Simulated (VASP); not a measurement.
# InP (gw) (Imm2) in VASP: a series of runs

Runs on InP (gw). Level: PBEsol. Tasks: single point.

Program: VASP 6.6.1. These are calculated values, not measurements. Logs are shortened: lines on timing, memory, paths and dates and some standing lists are left out, and cuts for length are marked.

## (1) The cell of the first run

It takes space group Imm2 (No. 44, orthorhombic). The conventional cell has a = 4.128 Å, b = 4.199 Å, c = 5.938 Å, α = 90.00°, β = 90.00°, γ = 90.00°. In (site symmetry mm2) has 4 P at 2.55 to 2.56 Å within 3.4 Å. Within 3.4 Å of P (site symmetry mm2) lie 4 In at 2.55 to 2.56 Å.

## (2) Single point, PBEsol

INCAR reads:

```
SYSTEM = InP
ALGO = Normal ; EDIFF = 1E-6
ENCUT = 500 ; GGA = PS
GGA_COMPAT = .FALSE. ; ISIF = 2
ISMEAR = 0 ; LASPH = .TRUE.
LCHARG = .FALSE. ; LREAL = .FALSE.
LWAVE = .FALSE. ; NBANDS = 16
NELM = 120 ; PREC = Accurate
SIGMA = 0.01
```

KPOINTS reads:

```
k-points
0
G
  4 4 4
  0 0 0
```

POSCAR reads:

```
InP
1.0
   -0.0247883771      2.9440455890      2.9688339661
    2.9440455890     -0.0247883771      2.9688339661
    2.9192572119      2.9192572119      0.0000000000
In P
1 1
Direct
   -0.0013606549     -0.0013606549      0.0013606549
    0.2513606549      0.2513606549      0.2486393451
```

Potentials or basis: VASP PAW PBE potentials, release 64 (In_d, P).

Launch:

```console
cat potpaw_PBE.64/In_d/POTCAR potpaw_PBE.64/P/POTCAR > POTCAR
mpirun -np 1 vasp_std > vasp.out
```

OUTCAR:

```text
SYSTEM = InP
   EDIFF = 1E-6
   ENCUT = 500
   GGA = PS
   ISIF = 2
   ISMEAR = 0
   LASPH = .TRUE.
   LREAL = .FALSE.
   NELM = 120
   PREC = Accurate

 ion  position               nearest neighbor table
   1  0.999  0.999  0.001-   2 2.55   2 2.55   2 2.56   2 2.56
   2  0.251  0.251  0.249-   1 2.55   1 2.55   1 2.56   1 2.56

  LATTYP: Found a body centered orthorhombic cell.
 ALAT       =     4.1284531411
 B/A-ratio  =     1.0169826605
 C/A-ratio  =     1.4382306712

  Lattice vectors:

 A1 = (   0.0247883771,  -2.9440455890,  -2.9688339661)
 A2 = (  -0.0247883771,   2.9440455890,  -2.9688339661)
 A3 = (   2.9440455890,  -0.0247883771,   2.9688339661)

Analysis of symmetry for initial positions (statically):
=====================================================================
 Subroutine PRICEL returns:
 Original cell was already a primitive cell.

 Routine SETGRP: Setting up the symmetry group for a
 body centered orthorhombic supercell.

 Subroutine GETGRP returns: Found  4 space group operations
 (whereof  4 operations were pure point group operations)
 out of a pool of  8 trial point group operations.

The static configuration has the point symmetry C_2v.

Analysis of symmetry for dynamics (positions and initial velocities):
=====================================================================
 Subroutine PRICEL returns:
 Original cell was already a primitive cell.

 Routine SETGRP: Setting up the symmetry group for a
 body centered orthorhombic supercell.

 Subroutine GETGRP returns: Found  4 space group operations
 (whereof  4 operations were pure point group operations)
 out of a pool of  8 trial point group operations.

The dynamic configuration has the point symmetry C_2v.

 Subroutine INISYM returns: Found  4 space group operations
 (whereof  4 operations are pure point group operations),
 and found     1 'primitive' translations

----------------------------------------------------------------------------------------

                                     Primitive cell

  volume of cell :      51.4605

  direct lattice vectors                    reciprocal lattice vectors
    -0.024788377  2.944045589  2.968833966    -0.168416289  0.168416289  0.168416289
     2.944045589 -0.024788377  2.968833966     0.168416289 -0.168416289  0.168416289
     2.919257212  2.919257212  0.000000000     0.171276446  0.171276446 -0.168416289

  length of vectors
     4.181147452  4.181147452  4.128453141     0.291705570  0.291705570  0.295017437

[... 73 lines left out ...]
   EDIFF  = 0.1E-05   stopping-criterion for ELM
   LREAL  =      F    real-space projection
   EDIFFG = 0.1E-04   stopping-criterion for IOM
   NSW    =      0    number of steps for IOM
   IBRION =     -1    ionic relax: 0-MD 1-quasi-New 2-CG
   NFREE  =      0    steps in history (QN), initial steepest desc. (CG)
   ISIF   =      2    stress and relaxation
   ISYM   =      2    0-nonsym 1-usesym 2-fastsym
   POTIM  = 0.5000    time-step for ionic-motion
   TEBEG  =    0.0;   TEEND  =   0.0 temperature during run
   PSTRESS=    0.0 pullay stress
   NELECT =      18.0000    total number of electrons
   NUPDOWN=      -1.0000    fix difference up-down
   EMIN   =  10.00;   EMAX   =-10.00  energy-range for DOS
   EFERMI =   0.00;   METHOD = LEGACY
   ISMEAR =     0;   SIGMA  =   0.01  broadening in eV -4-tet -1-fermi 0-gaus
   EFERMI_NEDOS =   21; number of points for ismear=-14 and -15
   IALGO  =     38    algorithm
   IMIX   =      4    mixing-type and parameters
     AMIX     =   0.40;   BMIX     =  1.00
     AMIX_MAG =   1.60;   BMIX_MAG =  1.00
  volume/ion in A,a.u.               =      25.73       173.64
  Fermi-wavevector in a.u.,A,eV,Ry     =   1.153473  2.179749 18.102565  1.330501
  Thomas-Fermi vector in A             =   2.290117
   LORBIT       =      0    0 simple, 1 ext, 2 COOP (PROOUT), +10 PAW based schemes
   GGA     = PS    functional components
   LHFCALC =     F    Hartree Fock is set to
   AEXX    =    0.0000 exact exchange contribution
   IVDW    =     0    specifies the selected vdW correction
   LEPSILON=     F    determine dielectric tensor
   LRPA    =     F    only Hartree local field effects (RPA)
 non-spin polarized calculation
 Gauss-broadening in eV      SIGMA  =   0.01
  energy-cutoff  :      500.00
  volume of cell :       51.46
 maximum number of plane-waves:      1317
   NGX = 15   NGY = 15   NGZ = 15

 number of electron      17.9999998 magnetization

 Free energy of the ion-electron system (eV)
  ---------------------------------------------------
  ext. energy  EPLUGINS =         0.00000000
  ---------------------------------------------------
  free energy    TOTEN  =        -9.03583350 eV

  energy without entropy =       -9.03583350  energy(sigma->0) =       -9.03583350

 E-fermi :   5.0519     XC(G=0):  -9.3643

 val. band max:        4.9678826470   @ k =   0.0000   0.0000   0.0000
 cond. band min:       5.3733277892   @ k =   0.0000   0.0000   0.0000
 fundamental gap:      0.4054451422
 Fermi energy:         5.0519385175

 k-point     1 :       0.0000    0.0000    0.0000
  band No.  band energies     occupation
      1      -9.2603      2.00000
      2      -9.2569      2.00000
      3      -9.2560      2.00000
      4      -9.1169      2.00000
      5      -9.1160      2.00000
      6      -6.5040      2.00000
[... 319 lines left out ...]
      3      -9.1678      2.00000
      4      -9.1372      2.00000
      5      -9.1005      2.00000
      6      -4.0947      2.00000
[... 8 lines left out ...]
     15      16.1009      0.00000
     16      16.7480      0.00000

------------------------ aborting loop because EDIFF is reached ----------------------------------------

  FORCE on cell =-STRESS in cart. coord.  units (eV):
  Direction    XX          YY          ZZ          XY          YZ          ZX
  --------------------------------------------------------------------------------------
  -------------------------------------------------------------------------------------
  Total       -0.1859836     -0.1859836     -0.3076705      0.2294116      0.0000000      0.0000000
  in kB       -5.7904328     -5.7904328     -9.5790445      7.1425237      0.0000000      0.0000000
  external PRESSURE =      -7.0533034 kB  Pullay stress =       0.0000000 kB

 VOLUME and BASIS-vectors are now :
 -----------------------------------------------------------------------------
  energy-cutoff  :      500.00
  volume of cell :       51.46
      direct lattice vectors                 reciprocal lattice vectors
    -0.024788377  2.944045589  2.968833966    -0.168416289  0.168416289  0.168416289
     2.944045589 -0.024788377  2.968833966     0.168416289 -0.168416289  0.168416289
     2.919257212  2.919257212  0.000000000     0.171276446  0.171276446 -0.168416289

 POSITION                                       TOTAL-FORCE (eV/Angst)
 -----------------------------------------------------------------------------------
      2.91926      2.91926      5.92959        -0.000000     -0.000000      0.003924
      1.45963      1.45963      1.49250         0.000000      0.000000     -0.003924
 -----------------------------------------------------------------------------------
    total drift:                                0.000000      0.000000     -0.000303

  FREE ENERGIE OF THE ION-ELECTRON SYSTEM (eV)
  ---------------------------------------------------
  free  energy   TOTEN  =        -9.0358335038 eV

  energy  without entropy=       -9.0358335038  energy(sigma->0) =       -9.03583350
```

OSZICAR:

```text
N       E                     dE             d eps       ncg     rms          rms(c)
DAV:   1     0.108323005605E+03    0.10832E+03   -0.84112E+03   576   0.121E+03
DAV:   2    -0.247535099915E+01   -0.11080E+03   -0.10646E+03   640   0.288E+02
DAV:   3    -0.928128422902E+01   -0.68059E+01   -0.67738E+01   752   0.706E+01
DAV:   4    -0.945829858300E+01   -0.17701E+00   -0.17697E+00   752   0.126E+01
DAV:   5    -0.946629719551E+01   -0.79986E-02   -0.79973E-02   848   0.228E+00    0.532E+00
DAV:   6    -0.907427414107E+01    0.39202E+00   -0.59745E-01   928   0.134E+01    0.311E+00
DAV:   7    -0.903771997737E+01    0.36554E-01   -0.14223E-01   832   0.332E+00    0.109E+00
DAV:   8    -0.903538022297E+01    0.23398E-02   -0.15191E-02   752   0.141E+00    0.306E-01
DAV:   9    -0.903573339125E+01   -0.35317E-03   -0.13080E-03   752   0.392E-01    0.145E-01
DAV:  10    -0.903579947524E+01   -0.66084E-04   -0.17031E-04   888   0.148E-01    0.939E-02
DAV:  11    -0.903583406671E+01   -0.34591E-04   -0.40466E-05   656   0.683E-02    0.197E-02
DAV:  12    -0.903583350375E+01    0.56295E-06   -0.58583E-06   760   0.306E-02
   1 F= -.90358335E+01 E0= -.90358335E+01  d E =-.182242E-34
```

Run time: 16 s. Hardware: 1 thread of Intel Xeon 6975P-C, shared host; peak memory 0.17 GiB.

Results:

- Free energy: -9.0358 eV
- Pressure: -0.7 GPa
- Largest force: 0.004 eV/Å
- Band gap on the k mesh: 0.41 eV, direct

Forces on the atoms (eV/Å):
```
In   0.000  0.000  0.004
P    0.000  0.000 -0.004
```

Levels at points of the mesh, in eV from the valence-band top:
```
           k point  band 6  band 7  band 8  band 9  band 10  band 11  band 12  band 13
(0.00, 0.00, 0.00)  -11.47   -0.11   -0.10    0.00     0.41     3.82     3.93     4.00
(0.50, 0.00, 0.00)   -9.82   -5.80   -1.05   -0.94     1.32     4.63     4.72     6.82
(0.50, 0.50, 0.00)   -9.16   -5.85   -2.41   -2.24     1.57     2.16     8.83     9.28
(0.00, 0.00, 0.50)   -9.76   -5.76   -1.06   -1.06     1.19     4.58     4.61     6.80
(0.50, 0.00, 0.50)   -9.14   -5.80   -2.38   -2.37     1.55     2.05     8.86     9.25
```

Caveat: the k points lie up to 0.46 Å⁻¹ apart; the PAW data sets were made with another functional, which shifts forces and pressure a little; spin-orbit coupling is left out, which moves the levels of the heavy elements. A hybrid or GW would open this gap; PBEsol tends to underestimate it.

## (3) Single point, PBEsol

INCAR reads:

```
PREC     = Accurate       # precision mode
ENCUT    = 500            # plane-wave cutoff, eV
EDIFF    = 1E-6           # SCF threshold, eV
ISMEAR   = 0              # smearing method
SIGMA    = 0.01           # smearing width, eV
LREAL    = False          # projectors in reciprocal space
LASPH    = True           # aspherical terms in the spheres
NELM     = 120            # most SCF steps
ALGO     = Normal         # electronic algorithm
ISIF     = 2              # what is computed and relaxed
LWAVE    = False          # write WAVECAR
LCHARG   = False          # write CHGCAR
GGA      = PS             # functional
NBANDS   = 16             # bands
GGA_COMPAT= False
```

KPOINTS reads:

```
Automatic mesh
0
Gamma
  4 4 4
```

POSCAR is that of step 2.

Potentials or basis: VASP PAW PBE potentials, release 64 (In_d, P).

Launch:

```console
cat potpaw_PBE.64/In_d/POTCAR potpaw_PBE.64/P/POTCAR > POTCAR
mpirun -np 1 vasp_std > vasp.out
```

It took 15 s on 1 thread of Intel Xeon 6975P-C, shared host; peak memory 0.17 GiB.

It converged, with:

| Quantity | Value |
| --- | --- |
| Free energy | -9.0358 eV |
| Pressure | -0.7 GPa |
| Largest force | 0.004 eV/Å |
| Band gap on the k mesh | 0.41 eV, direct |

Forces on the atoms (eV/Å):
```
In   0.000  0.000  0.004
P    0.000  0.000 -0.004
```

Stress tensor (GPa, compression positive):
```
-0.58  0.71  0.00
 0.71 -0.58  0.00
 0.00  0.00 -0.96
```

Levels at points of the mesh, in eV from the valence-band top:
```tsv
k point	band 7	band 8	band 9	band 10	band 11	band 12
(0.00, 0.00, 0.00)	-0.11	-0.10	0.00	0.41	3.82	3.93
(0.50, 0.00, 0.00)	-5.80	-1.05	-0.94	1.32	4.63	4.72
(0.50, 0.50, 0.00)	-5.85	-2.41	-2.24	1.57	2.16	8.83
(0.00, 0.00, 0.50)	-5.76	-1.06	-1.06	1.19	4.58	4.61
(0.50, 0.00, 0.50)	-5.80	-2.38	-2.37	1.55	2.05	8.86
```

Caveat: the k points lie up to 0.46 Å⁻¹ apart; the PAW data sets were made with another functional, which shifts forces and pressure a little; spin-orbit coupling is left out, which moves the levels of the heavy elements.
